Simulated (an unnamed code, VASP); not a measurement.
## Two plane-wave programs on B3P2

INCAR

```
SYSTEM = B3P2
ALGO = Normal
EDIFF = 1E-7
EDIFFG = -0.04
ENCUT = 600
GGA = PE
IBRION = 2
ISIF = 3
ISMEAR = 0
LASPH = .True.
LCHARG = .False.
LREAL = .False.
LWAVE = .False.
NELM = 60
NSW = 90
PREC = Accurate
SIGMA = 0.1
```

File KPOINTS:

```
k-points
0
Gamma
  4 4 4
  0 0 0
```

Contents of POSCAR:

```
B3P2
1.0
    0.0000000000      3.5848574766      5.4395685121
    3.3502298376      0.0000000000      5.4395685121
    3.3502298376      3.5848574766      0.0000000000
B P
6 4
Direct
    0.7197000000      0.1333000000      0.2803000000
    0.8667000000      0.2803000000      0.1333000000
    0.2803000000      0.8667000000      0.7197000000
    0.1333000000      0.7197000000      0.8667000000
    0.8519000000      0.8519000000      0.1481000000
    0.1481000000      0.1481000000      0.8519000000
    0.7180000000      0.2820000000      0.7180000000
    0.2820000000      0.7180000000      0.2820000000
    0.2500000000      0.2500000000      0.2500000000
    0.7500000000      0.7500000000      0.7500000000
```

Input for the unnamed code:

```yaml
crystal:
  lattice:
    - [0.0, 3.5848574766, 5.4395685121]
    - [3.3502298376, 0.0, 5.4395685121]
    - [3.3502298376, 3.5848574766, 0.0]
  atoms:
    - { symbol: B, position: [0.7197, 0.1333, 0.2803] }
    - { symbol: B, position: [0.8667, 0.2803, 0.1333] }
    - { symbol: B, position: [0.2803, 0.8667, 0.7197] }
    - { symbol: B, position: [0.1333, 0.7197, 0.8667] }
    - { symbol: B, position: [0.8519, 0.8519, 0.1481] }
    - { symbol: B, position: [0.1481, 0.1481, 0.8519] }
    - { symbol: P, position: [0.718, 0.282, 0.718] }
    - { symbol: P, position: [0.282, 0.718, 0.282] }
    - { symbol: P, position: [0.25, 0.25, 0.25] }
    - { symbol: P, position: [0.75, 0.75, 0.75] }
basis:
  ecutwfc: 420
kpoints:
  mp_grid: { grid: [4, 4, 4] }
hamiltonian:
  xc: pbe
scf:
  occupations: { method: gaussian, width: 0.1 }
  lower_state_search: "off"
output:
  forces: true
  stress: true
  eigenvalues: true
relax:
  adjacent_minimum: "off"
  f_tol: 0.04
  max_steps: 70
  cell: { stress_tol: 0.4 }
```

Alike in both runs: task relaxation of cell and atoms; functional PBE; k mesh 4 × 4 × 4; occupations gaussian, width 0.1 eV; no spin polarisation.

|  | VASP | unnamed code |
| --- | --- | --- |
| version | VASP 6.6.1 | unnamed code |
| potentials or method | VASP PAW PBE potentials, release 64 (B, P) | scalar-relativistic, plane waves, PAW |
| plane-wave cutoff (eV) | 600 | 420 |
| valence electrons in the cell | 38 | 38 |

|  | VASP | unnamed code | unnamed code less VASP |
| --- | --- | --- | --- |
| gap on the k mesh at the Fermi level, each at its own relaxed structure (eV) | none | none | - |
| relaxed volume (Å³/atom) | 9.87 | 9.85 | -0.017 |
| relaxed length of the cell vector where the two differ most in proportion (Å) | 4.362 | 4.358 | -0.0039 |

A gap of «none» marks a metal or a gap that the smearing closes.

Noted on VASP's run: the volume moved by over 15 %.

Run times:

|  | unnamed code | VASP |
| --- | --- | --- |
| wall time | 46 s | not given |
| run on | 1 thread | 1 core |
| processor | Arm Neoverse V1 | Intel Xeon 8259CL |
| launch command | `dft run input.yaml --threads 1 --pin off --max-ram 2560MiB --backend cpu --events-out ev --progress --plain --runs-dir out` | `mpirun -np 1 vasp_std > vasp.out` |

Each time is that of a single run on a shared host, so it is rough. The unnamed code's time covers its whole relaxation, of 10 steps. The unnamed code was a development build.
